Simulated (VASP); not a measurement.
A run of VASP 6.6.1 is set up as follows.

Contents of INCAR:

```
PREC = Accurate
ENCUT = 520
EDIFF = 1E-6
ISMEAR = -1
SIGMA = 0.03
LREAL = F
LASPH = T
NELM = 100
ALGO = Normal
ISIF = 2
LWAVE = F
LCHARG = T
GGA = PE
LELF = T
LVHAR = T
NBANDS = 18
```

KPOINTS

```
regular mesh
0
Gamma
  10 10 10
```

The input POSCAR:

```
Sc
1.0
    0.0000000000      3.1643531195      3.1643531195
    3.1643531195      0.0000000000      3.1643531195
    3.1643531195      3.1643531195      0.0000000000
Sc
2
Direct
    0.0000000000      0.0000000000      0.0000000000
    0.2500000000      0.2500000000      0.2500000000
```

Potentials or basis: VASP PAW PBE potentials, release 64 (Sc_sv).

Run with:

```sh
$ cat potpaw_PBE.64/Sc_sv/POTCAR > POTCAR
$ mpirun -np 1 vasp_std > vasp.out
```

Problem. Estimate the pressure.

Solution. 1.1 GPa.

Problem. Predict the band gap on the k mesh.

Solution. Zero (bands 11 and 12 overlap by 0.52 eV).

Run time: the PBE single point behind this (2 atoms in its input) took 66 s of wall time on one MPI rank of Intel Xeon 8259CL. The host was shared with other jobs, which can slow a run.
